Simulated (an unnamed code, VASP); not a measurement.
**One calculation of BaHfO3, two programs**

```xyz
5
Lattice="2.2231 1.2835 5.1054 -2.2231 1.2835 5.1054 0.0000 -2.5670 5.1054" Properties=species:S:1:pos:R:3 pbc="T T T"
Ba    0.0000    0.0000    7.8440
Hf    0.0000    0.0000    0.1847
O    -1.1116    0.6418   10.3950
O     0.0000   -1.2836   10.3950
O     1.1116    0.6418   10.3950
```

Alike in both runs: functional PBE; k mesh 3 × 3 × 3; occupations gaussian, width 0.15 eV; no spin polarisation.

The unnamed code relaxed the structure, and its values are those at the end. VASP's run is a single point on that final structure, the one shown.

|  | VASP | unnamed code |
| --- | --- | --- |
| version | VASP 6.6.1 | unnamed code |
| potentials or method | VASP PAW PBE potentials, release 64 (Ba_sv, Hf_pv, O) | scalar-relativistic, plane waves, PAW |
| plane-wave cutoff (eV) | 600 | 420 |
| valence electrons in the cell | 38 | 54 |

```tsv
	VASP	unnamed code	unnamed code less VASP
gap on the k mesh at the Fermi level (eV)	none	none	-
pressure (GPa)	-0.7	-0.2	+0.49
```

A gap of «none» marks a metal or a gap that the smearing closes. VASP's potentials hold 38 valence electrons a cell and the unnamed code's 54, so a difference there can come from the potentials and not from the codes.

The k mesh is coarse, so the values compare programs but aren't converged. Neither program's run includes spin-orbit coupling.

Time and hardware:

|  | unnamed code | VASP |
| --- | --- | --- |
| wall time | 27 s | not given |
| run on | 1 thread | 1 core |
| processor | Intel Xeon Platinum 8259CL (Skylake/Cascade Lake) | AMD EPYC 7R43 (Zen 3) |
| launch command | `dft run input.yaml --threads 1 --pin off --max-ram 2560MiB --backend cpu --events-out ev --progress --plain --runs-dir out` | `mpirun -np 1 vasp_std > vasp.out` |

Each run was timed once on a host shared with other jobs, which can slow it. The unnamed code's time covers its whole relaxation, of 7 steps. The unnamed code was a development build.
